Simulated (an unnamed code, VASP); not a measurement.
**Rh in VASP and in the unnamed code**

```
Rh
1.0
     0.00000    1.90299    1.90299
     1.90299    0.00000    1.90299
     1.90299    1.90299    0.00000
Rh
1
Direct
  0.00000 0.00000 0.00000
```

Alike in both runs: task relaxation of cell and atoms; functional PBE; k mesh 17 × 17 × 17; occupations fermi-dirac, width 1 eV; no spin polarisation.

|  | VASP | unnamed code |
| --- | --- | --- |
| version | VASP 6.6.1 | unnamed code |
| potentials or method | VASP PAW PBE potentials, release 64 (Rh_pv), cutoff 500 eV | plane-wave PAW DFT |
| valence electrons in the cell | 15 | 17 |

```csv
,VASP,unnamed code,unnamed code less VASP
relaxed volume (Å³/atom),15.99,16.00,+0.013
relaxed cell length with the largest relative difference (Å),2.828,2.828,+0.0008
```

VASP's potentials hold 15 valence electrons a cell and the unnamed code's 17, so a difference there can come from the potentials and not from the codes.

Noted on VASP's run: the volume moved by over 15 %.

How long it took:

|  | VASP | unnamed code |
| --- | --- | --- |
| wall time | not given | 4.5 s |
| run on | 1 core | 2 threads |
| processor | Intel Xeon 6975P-C (Granite Rapids) | AMD EPYC 7R13 (Zen 3) |
| launch command | `mpirun -np 1 vasp_std > vasp.out` | `dft run input.yaml --threads 2 --pin off --max-ram 18841MiB --backend cpu --events-out ev --progress --plain --runs-dir out` |

Each time is that of a single run on a shared host, so it is rough. The unnamed code's time covers its whole relaxation, of 7 steps. The unnamed code was a development build.
